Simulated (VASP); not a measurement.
## B2SbP: single point with PBE

The system is B2SbP.

```
CELL_PARAMETERS angstrom
1.75745 1.04166 5.68706
-1.71070 0.96068 5.68706
-0.04675 -2.00233 5.68706
ATOMIC_POSITIONS crystal
P 0.00120 0.00292 0.00262
Sb 0.50362 0.49428 0.49947
B 0.63357 0.63332 0.63254
B 0.11161 0.11948 0.11537
```

This cell differs from its parent crystal: shear xy strain +4.7%.

```json
{
 "Program": "VASP 6.6.1",
 "Task": "single point",
 "Functional": "PBE",
 "Potentials or basis": "VASP PAW PBE potentials, release 64 (P, Sb, B)",
 "Cutoff": "520 eV",
 "k mesh": "8 × 8 × 8",
 "Occupations": "fermi-dirac, width 0.02 eV",
 "Spin": "no spin polarisation"
}
```

```
Pressure      : 1.9 GPa
Largest force : 0.177 eV/Å
```

Forces on the atoms (eV/Å):
```
P    0.023 -0.001 -0.060
Sb   0.038  0.000  0.114
B   -0.023  0.001  0.119
B   -0.037  0.000 -0.173
```

Stress tensor (GPa, compression positive):
```
 1.84 -5.16  0.79
-5.16  2.17 -0.08
 0.79 -0.08  1.65
```

Levels at points of the mesh, in eV from the Fermi level:
| k point | band 5 | band 6 | band 7 | band 8 | band 9 | band 10 | band 11 | band 12 |
| --- | --- | --- | --- | --- | --- | --- | --- | --- |
| (0.00, 0.00, 0.00) | -2.71 | -0.99 | -0.43 | 0.01 | 1.16 | 2.08 | 2.56 | 2.60 |
| (0.50, 0.00, 0.00) | -5.63 | -4.99 | -4.05 | -2.58 | 1.16 | 2.66 | 4.46 | 4.90 |
| (0.00, 0.50, 0.00) | -5.52 | -4.87 | -4.53 | -3.28 | 0.54 | 1.88 | 4.48 | 5.05 |
| (0.50, 0.50, 0.00) | -4.71 | -4.69 | -2.33 | -2.04 | 0.25 | 0.70 | 2.04 | 3.64 |
| (0.00, 0.00, 0.50) | -5.57 | -4.93 | -4.27 | -2.93 | 0.85 | 2.28 | 4.45 | 4.99 |
| (0.50, 0.00, 0.50) | -4.97 | -4.65 | -2.40 | -2.32 | 0.01 | 0.68 | 1.70 | 3.38 |
| (0.00, 0.50, 0.50) | -4.76 | -4.42 | -2.30 | -1.74 | 0.29 | 0.94 | 2.27 | 3.91 |
| (0.50, 0.50, 0.50) | -2.70 | -2.55 | -1.12 | -0.63 | 1.13 | 2.82 | 3.24 | 3.39 |

Wall time 5.5 min on 1 thread of Intel(R) Xeon(R) 6975P-C (Granite Rapids) (shared host), peak memory 0.51 GiB.

Caveat: the cell differs from its parent crystal (shear xy strain +4.7%); spin-orbit coupling is left out, which moves the levels of the heavy elements.
